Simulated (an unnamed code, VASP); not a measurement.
## Yb in VASP and in the unnamed code

Contents of INCAR:

```
PREC = Accurate ; ENCUT = 520
EDIFF = 1E-7 ; ISMEAR = -1
SIGMA = 0.1 ; LREAL = False
LASPH = True ; NELM = 100
ALGO = Normal ; ISIF = 2
LWAVE = False ; LCHARG = False
GGA = PS ; NBANDS = 31
```

File KPOINTS:

```
regular mesh
0
Gamma
  8 8 8
```

File POSCAR:

```
Yb
1.0
    0.0000000000      4.2236262281      4.2236262281
    4.2236262281      0.0000000000      4.2236262281
    4.2236262281      4.2236262281      0.0000000000
Yb
2
Direct
    0.1250000000      0.1250000000      0.1250000000
    0.8750000000      0.8750000000      0.8750000000
```

Input for the unnamed code:

```yaml
crystal:
  lattice:
    - [0.0, 4.2236262281, 4.2236262281]
    - [4.2236262281, 0.0, 4.2236262281]
    - [4.2236262281, 4.2236262281, 0.0]
  atoms:
    - { symbol: Yb, position: [0.125, 0.125, 0.125] }
    - { symbol: Yb, position: [0.875, 0.875, 0.875] }
hamiltonian:
  xc: pbesol
  pseudopotentials:
    kind: paw
    paw:
      Yb: "pseudopotentials/Yb.paw"
basis:
  ecutwfc: 420
  fft_grid_basis: typed
kpoints:
  mp_grid: { grid: [8, 8, 8], shift: [0, 0, 0] }
magnetization:
  spin_polarized: false
scf:
  occupations: { method: fermi_dirac, width: 0.1 }
  lower_state_search: "off"
output:
  stress: true
```

Alike in both runs: task single point; functional PBEsol; k mesh 8 × 8 × 8; occupations fermi-dirac, width 0.1 eV; no spin polarisation.

|  | VASP | unnamed code |
| --- | --- | --- |
| version | VASP 6.6.1 | unnamed code |
| potentials or method | VASP PAW PBE potentials, release 64 (Yb) | plane waves (420 eV) with PAW, scalar-relativistic |
| plane-wave cutoff (eV) | 520 | 420 |
| valence electrons in the cell | 48 | 48 |

```csv
,VASP,unnamed code,unnamed code less VASP
pressure (GPa),-0.3,-0.1,+0.17
```

VASP's potentials were made for PBE, not for PBEsol, and the unnamed code warns of the same on its side.

Spin-orbit coupling is off throughout.

Time and hardware:

|  | VASP | unnamed code |
| --- | --- | --- |
| wall time | not given | 5.9 s |
| run on | 1 core | 2 threads |
| processor | Intel Xeon 8259CL | Intel Xeon Platinum 8259CL (Skylake/Cascade Lake) |
| launch command | `mpirun -np 1 vasp_std > vasp.out` | not recorded |

Each time is that of a single run on a shared host, so it is rough. A run may also have computed things that aren't shown. The unnamed code was a development build.
